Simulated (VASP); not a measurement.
A run of VASP 6.6.1 is set up as follows.

File INCAR:

```
  PREC = Accurate
  ENCUT = 520
  EDIFF = 1E-7
  ISMEAR = 0
  SIGMA = 0.05
  LREAL = False
  LASPH = True
  NELM = 100
  ALGO = Normal
  ISIF = 2
  LWAVE = False
  LCHARG = False
  GGA = PS
  NBANDS = 21
```

File KPOINTS:

```
Automatic mesh
0
Gamma
  9 9 6
```

POSCAR

```
CdH2O2
1.0
    3.8398216553      0.0000000000      0.0000000000
   -1.9199108277      3.3253830995      0.0000000000
    0.0000000000      0.0000000000      4.5746347900
Cd H O
1 2 2
Direct
    0.3333333333      0.6666666667      0.9873000000
    0.0000000000      0.0000000000      0.0080770000
    0.6666666667      0.3333333333      0.4318850000
    0.0000000000      0.0000000000      0.7861940000
    0.6666666667      0.3333333333      0.2118940000
```

Potentials or basis: VASP PAW PBE potentials, release 64 (Cd, H, O).

Launch:

```console
$ cat potpaw_PBE.64/Cd/POTCAR potpaw_PBE.64/H/POTCAR potpaw_PBE.64/O/POTCAR > POTCAR
$ mpirun -np 1 vasp_std > vasp.out
```

(1) Estimate the largest force.

(2) What does it give for the band gap on the k mesh?

Answers

(1) 1.345 eV/Å.

(2) 1.12 eV (least direct gap 1.58 eV).

Caveat: the cell differs from its parent crystal (strain +0.0300 x Voigt [0, 0, 1, 0, 0, 0]); the cell stands under tension; the PAW data sets were made with another functional, which shifts forces and pressure a little.

Timing: the PBEsol single point behind this (5 atoms in its input) took 84 s (wall time) on one MPI rank of Intel Xeon 8481C. The host was shared, so the time is rough.
